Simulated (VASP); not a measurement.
SrMgCl4: relaxation of cell and atoms with PBE

The system is SrMgCl4.

```
Sr Mg Cl
1.0
     4.70819    0.00000    0.00000
     0.00000    4.70819    0.00000
     0.00000    0.00000    6.83845
Sr Mg Cl
1 1 4
Direct
  0.50000 0.50000 0.50000
  0.00000 0.00000 0.00000
  0.50000 0.00000 0.23110
  0.00000 0.50000 0.76890
  0.50000 0.00000 0.76890
  0.00000 0.50000 0.23110
```

```json
{
 "Program": "VASP 6.6.1",
 "Task": "relaxation of cell and atoms",
 "Functional": "PBE",
 "Potentials or basis": "VASP PAW PBE potentials, release 64 (Sr_sv, Mg, Cl)",
 "Cutoff": "600 eV",
 "k mesh": "6 × 6 × 4",
 "Occupations": "gaussian, width 0.02 eV",
 "Spin": "no spin polarisation",
 "Dipole correction": "no",
 "Further INCAR settings": "ALGO = Normal; EDIFF = 1e-06; IBRION = 2; EDIFFG = -0.01; NSW = 100; ISIF = 3"
}
```

The relaxed volume is 25.30 Å³/atom. The relaxed cell is a = 4.719 Å, b = 4.719 Å, c = 6.817 Å, α = 90.00°, β = 90.00°, γ = 90.00°, the space group after relaxing (to 0.1 Å) is P4/mmm (No. 123) and the energy gained by relaxing is 0.2 meV/atom. The ionic steps are 3 and the pressure after relaxing is 0.0 GPa. The largest force after relaxing is 0.005 eV/Å and the band gap on the k mesh is 3.11 eV (least direct gap 3.22 eV).

Forces in eV/Å, atoms in the order of the input:
```
Sr   0.000  0.000  0.000
Mg   0.000  0.000  0.000
Cl   0.000  0.000  0.005
Cl   0.000  0.000 -0.005
Cl   0.000  0.000 -0.005
Cl   0.000  0.000  0.005
```

Step by step:
| step | energy change (eV) | largest force (eV/Å) | pressure (GPa) | volume (Å³) |
| --- | --- | --- | --- | --- |
| 1 | 0.0000 | 0.0210 | 0.04 | 151.59 |
| 2 | -0.0008 | 0.0036 | 0.01 | 151.73 |
| 3 | -0.0009 | 0.0054 | -0.01 | 151.80 |

Final structure:
```yaml
crystal:
  lattice:
    - [4.71907, 0.00000, 0.00000]
    - [0.00000, 4.71907, 0.00000]
    - [0.00000, 0.00000, 6.81664]
  atoms:
    - { symbol: Sr, position: [0.50000, 0.50000, 0.50000] }
    - { symbol: Mg, position: [0.00000, 0.00000, 0.00000] }
    - { symbol: Cl, position: [0.50000, 0.00000, 0.23088] }
    - { symbol: Cl, position: [0.00000, 0.50000, 0.76912] }
    - { symbol: Cl, position: [0.50000, 0.00000, 0.76912] }
    - { symbol: Cl, position: [0.00000, 0.50000, 0.23088] }
```

Levels at points of the mesh, in eV from the valence-band top:
```
           k point  band 18  band 19  band 20  band 21  band 22  band 23
(0.00, 0.00, 0.00)    -0.43    -0.43    -0.11     3.11     5.53     6.16
(0.50, 0.00, 0.00)    -1.28    -0.58    -0.37     4.93     6.22     6.22
(0.50, 0.50, 0.00)    -0.41    -0.05     0.00     3.63     6.31     7.18
(0.00, 0.00, 0.50)    -0.69    -0.34    -0.34     3.76     5.14     6.20
(0.50, 0.00, 0.50)    -1.54    -1.26    -1.17     5.11     6.66     6.70
(0.50, 0.50, 0.50)    -0.25    -0.18    -0.11     4.85     5.48     7.00
```

It took 4.3 min on 1 thread of Intel Xeon 8481C (shared host), peak memory 0.39 GiB.

A k mesh can miss the band edges.
